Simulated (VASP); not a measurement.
# ZnAu (P-6m2) in VASP: further runs

The runs below take ZnAu through single point, with PBE.

Everything below comes from runs of VASP 6.6.1. Logs are shortened: lines on timing, memory, paths and dates and some standing lists are left out, and cuts for length are marked.

### 1 The cell of the first run

The structure is hexagonal, space group P-6m2 (No. 187). Conventional cell: a = 3.027 Å, b = 3.027 Å, c = 4.196 Å, α = 90.00°, β = 90.00°, γ = 120.00°. Zn (site symmetry -6m2) has 6 Au at 2.73 Å and 6 Zn at 3.03 Å within 3.6 Å. Within 3.6 Å of Au (site symmetry -6m2) lie 6 Zn at 2.73 Å and 6 Au at 3.03 Å.

### 2 Single point, PBE

Input file INCAR:

```
PREC = Accurate ; ENCUT = 520
EDIFF = 1E-6 ; ISMEAR = 0
SIGMA = 0.1 ; LREAL = F
LASPH = T ; NELM = 80
ALGO = Fast ; ISIF = 2
LWAVE = F ; LCHARG = F
GGA = PE ; NBANDS = 18
```

Input file KPOINTS:

```
regular mesh
0
Gamma
  24 24 12
```

Input file POSCAR:

```
ZnAu
1.0
    3.0272727087      0.0000000000      0.0000000000
   -1.5136363543      2.6216950700      0.0000000000
    0.0000000000      0.0000000000      4.1960140161
Zn Au
1 1
Direct
    0.6666666667      0.3333333333      0.0000000000
    0.0000000000      0.0000000000      0.5000000000
```

Potentials or basis: VASP PAW PBE potentials, release 64 (Zn, Au).

On the command line:

```
> cat potpaw_PBE.64/Zn/POTCAR potpaw_PBE.64/Au/POTCAR > POTCAR
> mpirun -np 1 vasp_std > vasp.out
```

OUTCAR:

```text
PREC = Accurate
   ENCUT = 520
   EDIFF = 1E-6
   ISMEAR = 0
   LREAL = F
   LASPH = T
   NELM = 80
   ISIF = 2
   GGA = PE

 ion  position               nearest neighbor table
   1  0.667  0.333  0.000-   2 2.73   2 2.73   2 2.73   2 2.73   2 2.73   2 2.73
   2  0.000  0.000  0.500-   1 2.73   1 2.73   1 2.73   1 2.73   1 2.73   1 2.73

  LATTYP: Found a hexagonal cell.
 ALAT       =     3.0272727087
 C/A-ratio  =     1.3860707045

  Lattice vectors:

 A1 = (   3.0272727087,   0.0000000000,   0.0000000000)
 A2 = (  -1.5136363543,   2.6216950700,   0.0000000000)
 A3 = (   0.0000000000,   0.0000000000,   4.1960140161)

Analysis of symmetry for initial positions (statically):
=====================================================================
 Subroutine PRICEL returns:
 Original cell was already a primitive cell.

 Routine SETGRP: Setting up the symmetry group for a
 hexagonal supercell.

 Subroutine GETGRP returns: Found 12 space group operations
 (whereof 12 operations were pure point group operations)
 out of a pool of 24 trial point group operations.

The static configuration has the point symmetry D_3h.

Analysis of symmetry for dynamics (positions and initial velocities):
=====================================================================
 Subroutine PRICEL returns:
 Original cell was already a primitive cell.

 Routine SETGRP: Setting up the symmetry group for a
 hexagonal supercell.

 Subroutine GETGRP returns: Found 12 space group operations
 (whereof 12 operations were pure point group operations)
 out of a pool of 24 trial point group operations.

The dynamic configuration has the point symmetry D_3h.

 Subroutine INISYM returns: Found 12 space group operations
 (whereof 12 operations are pure point group operations),
 and found     1 'primitive' translations

----------------------------------------------------------------------------------------

                                     Primitive cell

  volume of cell :      33.3020

  direct lattice vectors                    reciprocal lattice vectors
     3.027272709  0.000000000  0.000000000     0.330330332  0.190716306  0.000000000
    -1.513636354  2.621695070  0.000000000     0.000000000  0.381432613  0.000000000
     0.000000000  0.000000000  4.196014016     0.000000000  0.000000000  0.238321416

  length of vectors
     3.027272709  3.027272709  4.196014016     0.381432613  0.381432613  0.238321416
[... 79 lines left out ...]
   ENCUT  =  520.0 eV  38.22 Ry    6.18 a.u.   5.63  5.63  7.80*2*pi/ulx,y,z
   NELM   =     80;   NELMIN=  2; NELMDL= -5     # of ELM steps
   EDIFF  = 0.1E-05   stopping-criterion for ELM
   LREAL  =      F    real-space projection
   EDIFFG = 0.1E-04   stopping-criterion for IOM
   NSW    =      0    number of steps for IOM
   IBRION =     -1    ionic relax: 0-MD 1-quasi-New 2-CG
   NFREE  =      0    steps in history (QN), initial steepest desc. (CG)
   ISIF   =      2    stress and relaxation
   ISYM   =      2    0-nonsym 1-usesym 2-fastsym
   POTIM  = 0.5000    time-step for ionic-motion
   TEBEG  =    0.0;   TEEND  =   0.0 temperature during run
   PSTRESS=    0.0 pullay stress
   NELECT =      23.0000    total number of electrons
   NUPDOWN=      -1.0000    fix difference up-down
   EMIN   =  10.00;   EMAX   =-10.00  energy-range for DOS
   EFERMI =   0.00;   METHOD = LEGACY
   ISMEAR =     0;   SIGMA  =   0.10  broadening in eV -4-tet -1-fermi 0-gaus
   EFERMI_NEDOS =   21; number of points for ismear=-14 and -15
   IALGO  =     68    algorithm
   IMIX   =      4    mixing-type and parameters
     AMIX     =   0.40;   BMIX     =  1.00
     AMIX_MAG =   1.60;   BMIX_MAG =  1.00
  volume/ion in A,a.u.               =      16.65       112.37
  Fermi-wavevector in a.u.,A,eV,Ry     =   1.447085  2.734593 28.491328  2.094054
  Thomas-Fermi vector in A             =   2.565080
   LORBIT       =      0    0 simple, 1 ext, 2 COOP (PROOUT), +10 PAW based schemes
   GGA     = PE    functional components
   LHFCALC =     F    Hartree Fock is set to
   AEXX    =    0.0000 exact exchange contribution
   IVDW    =     0    specifies the selected vdW correction
   LEPSILON=     F    determine dielectric tensor
   LRPA    =     F    only Hartree local field effects (RPA)
 non-spin polarized calculation
 RMM-DIIS sequential band-by-band and
 Gauss-broadening in eV      SIGMA  =   0.10
  energy-cutoff  :      520.00
  volume of cell :       33.30
 maximum number of plane-waves:       921
 NGX is ok and might be reduce to    24

 number of electron      22.9999999 magnetization

 Free energy of the ion-electron system (eV)
  ---------------------------------------------------
  ext. energy  EPLUGINS =         0.00000000
  ---------------------------------------------------
  free energy    TOTEN  =        -4.64386972 eV

  energy without entropy =       -4.64107328  energy(sigma->0) =       -4.64247150

 E-fermi :   6.1467     XC(G=0): -11.9783

 val. band max:        6.1355545999   @ k =   0.2083   0.0417   0.1667
 cond. band min:       6.1577644478   @ k =   0.3750   0.1667   0.0833
 fundamental gap:      0.0222098480
 Fermi energy:         6.1467422301

 k-point     1 :       0.0000    0.0000    0.0000
  band No.  band energies     occupation
      1      -3.7342      2.00000
      2      -1.5970      2.00000
      3      -1.0539      2.00000
      4      -1.0539      2.00000
      5      -0.9196      2.00000
      6      -0.9196      2.00000
[... 481 lines left out ...]
      5      -0.6812      2.00000
      6       0.0645      2.00000
[... 10 lines left out ...]
     17      16.2303      0.00000
     18      19.3481      0.00000

 [... further k-points ...]

------------------------ aborting loop because EDIFF is reached ----------------------------------------

  FORCE on cell =-STRESS in cart. coord.  units (eV):
  Direction    XX          YY          ZZ          XY          YZ          ZX
  --------------------------------------------------------------------------------------
  -------------------------------------------------------------------------------------
  Total        0.0073662      0.0073662      0.0306246      0.0000000      0.0000000      0.0000000
  in kB        0.3543906      0.3543906      1.4733632      0.0000000      0.0000000      0.0000000
  external PRESSURE =       0.7273815 kB  Pullay stress =       0.0000000 kB

 VOLUME and BASIS-vectors are now :
 -----------------------------------------------------------------------------
  energy-cutoff  :      520.00
  volume of cell :       33.30
      direct lattice vectors                 reciprocal lattice vectors
     3.027272709  0.000000000  0.000000000     0.330330332  0.190716306  0.000000000
    -1.513636354  2.621695070  0.000000000     0.000000000  0.381432613  0.000000000
     0.000000000  0.000000000  4.196014016     0.000000000  0.000000000  0.238321416

 POSITION                                       TOTAL-FORCE (eV/Angst)
 -----------------------------------------------------------------------------------
      1.51364      0.87390      0.00000        -0.000000      0.000000      0.000000
      0.00000      0.00000      2.09801         0.000000     -0.000000      0.000000
 -----------------------------------------------------------------------------------
    total drift:                               -0.000000      0.000000      0.000000

  FREE ENERGIE OF THE ION-ELECTRON SYSTEM (eV)
  ---------------------------------------------------
  free  energy   TOTEN  =        -4.6438697166 eV

  energy  without entropy=       -4.6410732759  energy(sigma->0) =       -4.64247150
```

OSZICAR:

```text
N       E                     dE             d eps       ncg     rms          rms(c)
DAV:   1     0.133599828400E+03    0.13360E+03   -0.11532E+04 15476   0.167E+03
DAV:   2     0.557826495458E+00   -0.13304E+03   -0.12655E+03 15570   0.316E+02
DAV:   3    -0.503050901538E+01   -0.55883E+01   -0.55438E+01 17424   0.702E+01
DAV:   4    -0.507527998985E+01   -0.44771E-01   -0.44754E-01 17364   0.556E+00
DAV:   5    -0.507574182946E+01   -0.46184E-03   -0.46183E-03 16686   0.602E-01    0.778E+00
RMM:   6    -0.467495568856E+01    0.40079E+00   -0.89809E-01 15891   0.828E+00    0.528E+00
RMM:   7    -0.465071996100E+01    0.24236E-01   -0.34698E-02 17623   0.165E+00    0.281E+00
RMM:   8    -0.464401580073E+01    0.67042E-02   -0.79312E-03 17250   0.920E-01    0.180E-01
RMM:   9    -0.464389945505E+01    0.11635E-03   -0.10710E-03 18007   0.298E-01    0.100E-01
RMM:  10    -0.464386735442E+01    0.32101E-04   -0.21333E-04 19674   0.131E-01    0.389E-02
RMM:  11    -0.464387621128E+01   -0.88569E-05   -0.55332E-05 18413   0.706E-02    0.412E-02
RMM:  12    -0.464386927086E+01    0.69404E-05   -0.38743E-05 18254   0.619E-02    0.950E-03
RMM:  13    -0.464386971661E+01   -0.44576E-06   -0.68679E-06 16985   0.243E-02
   1 F= -.46438697E+01 E0= -.46424715E+01  d E =-.279644E-02
```

Wall time 80 s (1 thread of Intel Xeon 6975P-C (Granite Rapids), shared host); peak memory 0.37 GiB.

Results:

```
Free energy            : -4.6439 eV
Pressure               : 0.1 GPa
Band gap on the k mesh : zero (an odd number of electrons rules out a gap without spin polarisation)
```

Stress tensor (GPa, compression positive):
```
0.04 0.00 0.00
0.00 0.04 0.00
0.00 0.00 0.15
```

Levels at points of the mesh, in eV from the Fermi level:
```tsv
k point	band 8	band 9	band 10	band 11	band 12	band 13	band 14	band 15	band 16	band 17
(0.00, 0.00, 0.00)	-4.60	-4.60	-3.50	-3.50	-0.53	3.27	12.73	12.73	13.31	15.71
(0.50, 0.00, 0.00)	-4.99	-3.64	-2.91	-2.60	-0.39	5.80	6.08	6.89	7.78	10.03
(0.00, 0.00, 0.50)	-4.70	-4.43	-4.43	-3.57	-3.57	11.68	12.98	12.99	12.99	14.46
(0.50, 0.00, 0.50)	-4.14	-3.71	-2.59	-1.60	-0.56	1.68	2.08	10.16	11.04	11.26
```

Caveat: spin-orbit coupling is left out, which moves the levels of the heavy elements.

### 3 Single point, PBE

This run uses another cell than the first one, of 19.25 Å³/atom.

Input file INCAR:

```
SYSTEM = ZnAu
  PREC = Accurate
  ENCUT = 520
  EDIFF = 1E-6
  ISMEAR = 0
  SIGMA = 0.1
  LREAL = .False.
  LASPH = .True.
  NELM = 100
  ALGO = Fast
  ISIF = 2
  LWAVE = .False.
  LCHARG = .True.
  GGA = PE
  LELF = .True.
  LVHAR = .True.
  NBANDS = 18
```

Input file KPOINTS:

```
Automatic mesh
0
Gamma
  18 18 20
  0 0 0
```

Input file POSCAR:

```
ZnAu
1.0
    3.9785742743      0.0000000000      0.0000000000
   -1.9892871371      3.4455463924      0.0000000000
    0.0000000000      0.0000000000      2.8090258423
Zn Au
1 1
Direct
    0.0000000000      0.0000000000      0.0000000000
    0.6666666667      0.3333333333      0.5000000000
```

Potentials or basis: VASP PAW PBE potentials, release 64 (Zn, Au).

On the command line:

```
> cat potpaw_PBE.64/Zn/POTCAR potpaw_PBE.64/Au/POTCAR > POTCAR
> mpirun -np 1 vasp_std > vasp.out
```

Run time: 2 min. Hardware: 1 thread of Intel Xeon 6975P-C (Granite Rapids), shared host; peak memory 0.4 GiB.

The run converged. Its results:

- Free energy: -4.6219 eV
- Pressure: 0.4 GPa
- Band gap on the k mesh: zero (an odd number of electrons rules out a gap without spin polarisation)

Levels at points of the mesh, in eV from the Fermi level:
```csv
k point,band 7,band 8,band 9,band 10,band 11,band 12,band 13,band 14,band 15,band 16
"(0.00, 0.00, 0.00)",-5.66,-4.93,-4.93,-3.31,-3.31,4.61,4.61,6.06,8.62,8.62
"(0.50, 0.00, 0.00)",-5.77,-4.08,-4.04,-3.52,-3.30,-3.27,1.30,5.93,13.32,14.16
"(0.00, 0.00, 0.50)",-4.71,-4.71,-3.85,-3.85,-3.03,-0.29,8.02,8.02,9.03,9.84
"(0.50, 0.00, 0.50)",-5.25,-4.82,-3.74,-3.05,-0.33,0.05,2.48,3.39,7.92,8.25
```

Caveat: spin-orbit coupling is left out, which moves the levels of the heavy elements.

### 4 Single point, PBE

This run uses another cell than the first one, of 16.56 Å³/atom.

Input file INCAR:

```
  PREC = Accurate
  ENCUT = 520
  EDIFF = 1E-6
  ISMEAR = 0
  SIGMA = 0.1
  LREAL = F
  LASPH = T
  NELM = 80
  ALGO = Normal
  ISIF = 2
  LWAVE = F
  LCHARG = T
  GGA = PE
  LELF = T
  LVHAR = T
  NBANDS = 18
```

Input file KPOINTS:

```
regular mesh
0
Gamma
  6 6 4
```

Input file POSCAR:

```
ZnAu
1.0
    2.9509753557      0.0000000000      0.0000000000
   -1.4754876778      2.5556196240      0.0000000000
    0.0000000000      0.0000000000      4.3918998629
Zn Au
1 1
Direct
    0.6666666667      0.3333333333      0.0000000000
    0.0000000000      0.0000000000      0.5000000000
```

On the command line:

```
> cat potpaw_PBE.64/Zn/POTCAR potpaw_PBE.64/Au/POTCAR > POTCAR
> mpirun -np 1 vasp_std > vasp.out
```

Wall time 18 s (1 thread of Oxide Virtual Turin-like, shared host); peak memory 0.12 GiB.

It converged, with:

| Property | Result |
| --- | --- |
| Free energy | -4.6769 eV |
| Pressure | -0.2 GPa |
| Band gap on the k mesh | zero (an odd number of electrons rules out a gap without spin polarisation) |

Stress tensor (GPa, compression positive):
```
-0.31  0.00  0.00
 0.00 -0.31  0.00
 0.00  0.00  0.13
```

Levels at points of the mesh, in eV from the Fermi level:
| k point | band 10 | band 11 | band 12 | band 13 | band 14 | band 15 |
| --- | --- | --- | --- | --- | --- | --- |
| (0.00, 0.00, 0.00) | -3.26 | -3.26 | -1.12 | 2.26 | 13.83 | 13.83 |
| (0.50, 0.00, 0.00) | -2.60 | -2.24 | 0.03 | 5.48 | 5.48 | 7.22 |
| (0.00, 0.00, 0.50) | -4.40 | -3.30 | -3.30 | 10.20 | 11.99 | 13.97 |
| (0.50, 0.00, 0.50) | -2.24 | -1.55 | -0.40 | 1.85 | 2.18 | 10.50 |

Caveat: the k points lie up to 0.41 Å⁻¹ apart, too coarse for converged energies and pressures of a metal; spin-orbit coupling is left out, which moves the levels of the heavy elements.

### 5 Overview

| cell | k mesh | gap on the mesh (eV) | pressure (GPa) |
| --- | --- | --- | --- |
| a = 3.027, b = 3.027, c = 4.196 Å, angles 90.0, 90.0, 120.0°, 2 atoms | 24 × 24 × 12 | none | 0.1 |
| a = 3.979, b = 3.979, c = 2.809 Å, angles 90.0, 90.0, 120.0°, 2 atoms | 18 × 18 × 20 | none | 0.4 |
| a = 2.951, b = 2.951, c = 4.392 Å, angles 90.0, 90.0, 120.0°, 2 atoms | 6 × 6 × 4 | none | -0.2 |

Alike in all rows: task single point; level PBE; potentials or basis VASP PAW PBE potentials, release 64 (Zn, Au); no spin polarisation; cutoff (eV) 520; smearing gaussian 0.1 eV.

Caveats: some runs use coarse meshes; spin-orbit coupling is left out, which moves the levels of the heavy elements.

Absolute energies hang on the potentials; compare differences alone.

The gap in the log of VASP goes by the Fermi energy; the results here count the filled bands.